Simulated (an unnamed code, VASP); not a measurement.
# SiC: VASP beside the unnamed code

File INCAR:

```
ALGO = Normal ; EDIFF = 1E-7
EDIFFG = -0.002 ; ENCUT = 520
GGA = CA ; GGA_COMPAT = False
IBRION = 2 ; ISIF = 2
ISMEAR = 0 ; LASPH = True
LCHARG = False ; LREAL = False
LWAVE = False ; NELM = 120
NELMIN = 4 ; NSW = 60
PREC = Accurate ; SIGMA = 0.02
```

KPOINTS

```
k-points
0
Gamma
  10 10 10
```

File POSCAR:

```
SiC
1.0
    0.0097434222      2.1764353748      2.1593453424
    2.1764353748      0.0097434222      2.1593453424
    2.1861787969      2.1861787969      0.0000000000
Si C
1 1
Direct
    0.0004901212      0.0004901212     -0.0004901212
    0.2495098788      0.2495098788      0.2504901212
```

Input for the unnamed code:

```yaml
crystal:
  lattice:
    - [0.0097434222, 2.1764353748, 2.1593453424]
    - [2.1764353748, 0.0097434222, 2.1593453424]
    - [2.1861787969, 2.1861787969, 0.0]
  atoms:
    - { symbol: Si, position: [0.0004901212, 0.0004901212, -0.0004901212] }
    - { symbol: C, position: [0.2495098788, 0.2495098788, 0.2504901212] }
basis:
  ecutwfc: 420
kpoints:
  mp_grid: { grid: [10, 10, 10] }
hamiltonian:
  xc: lda
  pseudopotentials: { kind: paw, paw: { folder: soft_1 } }
scf:
  occupations: { method: gaussian, width: 0.02 }
output:
  forces: true
  stress: true
  eigenvalues: true
relax:
  adjacent_minimum: "off"
  f_tol: 0.002
  max_steps: 40
```

Change from the starting cell: strained cell.

Alike in both runs: task relaxation of the atoms; functional LDA; k mesh 10 × 10 × 10; occupations gaussian, width 0.02 eV; no spin polarisation.

```csv
,VASP,unnamed code
version,VASP 6.6.1,unnamed code
potentials or method,"VASP PAW LDA potentials, release 64 (Si, C)","scalar-relativistic, plane waves, PAW"
plane-wave cutoff (eV),520,420
valence electrons in the cell,8,8
```

|  | VASP | unnamed code | unnamed code less VASP |
| --- | --- | --- | --- |
| gap on the k mesh at the Fermi level, each at its own relaxed structure (eV) | 1.21 | 1.22 | +0.013 |

The unnamed code warns that its potentials were made for another functional, while VASP's fit it. LDA's correlation is that of Perdew and Zunger in VASP and of Perdew and Wang (1992) in the unnamed code. The unnamed code's warnings: stress scf threshold loose.

Run times:

|  | VASP | unnamed code |
| --- | --- | --- |
| wall time | not given | 2.2 s |
| run on | 1 core | 4 threads |
| processor | virtual AMD Turin | Intel Xeon Platinum 8488C (Sapphire Rapids) |
| launch command | `mpirun -np 1 vasp_std > vasp.out` | `dft run input.yaml --threads 4 --pin off --max-ram 10240MiB --backend cpu --events-out ev --progress --plain --runs-dir out` |

Each time is that of a single run on a shared host, so it is rough. The unnamed code's time covers its whole relaxation, of 3 steps. The unnamed code was a development build.
